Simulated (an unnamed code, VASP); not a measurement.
# Rb3Ir: VASP beside the unnamed code

```
Rb Ir
1.0
     5.36719    0.00000    0.00000
     0.00000    5.36719    0.00000
     0.00000    0.00000    5.36719
Rb Ir
3 1
Direct
  0.00000 0.50000 0.50000
  0.50000 0.00000 0.50000
  0.50000 0.50000 0.00000
  0.00000 0.00000 0.00000
```

Alike in both runs: task single point; functional PBE; k mesh 10 × 10 × 10; occupations gaussian, width 0.1 eV; no spin polarisation.

|  | VASP | unnamed code |
| --- | --- | --- |
| version | VASP 6.6.1 | unnamed code |
| potentials or method | VASP PAW PBE potentials, release 64 (Rb_sv, Ir) | scalar-relativistic, plane waves, PAW |
| plane-wave cutoff (eV) | 520 | 420 |
| valence electrons in the cell | 36 | 44 |

|  | VASP | unnamed code | unnamed code less VASP |
| --- | --- | --- | --- |
| gap on the k mesh at the Fermi level (eV) | none | none | - |
| pressure (GPa) | 0.0 | 0.0 | -0.03 |

A gap of «none» marks a metal or a gap that the smearing closes. The functional is the same, so the differences come from potentials, cutoffs and numerics. VASP's potentials hold 36 valence electrons a cell and the unnamed code's 44, so a difference there can come from the potentials and not from the codes.

Neither program's run includes spin-orbit coupling.

Time and hardware:

|  | VASP | unnamed code |
| --- | --- | --- |
| wall time | not given | 13 s |
| run on | 1 core | 1 thread |
| processor | Intel Xeon 6975P-C (Granite Rapids) | Arm Neoverse V1 |
| launch command | `mpirun -np 1 vasp_std > vasp.out` | `dft run input.yaml --threads 1 --pin off --max-ram 2560MiB --backend cpu --events-out ev --progress --plain --runs-dir out` |

Each time is that of a single run on a host shared with other jobs, which can slow it. A time includes anything else that the run computed. The unnamed code was a development build.
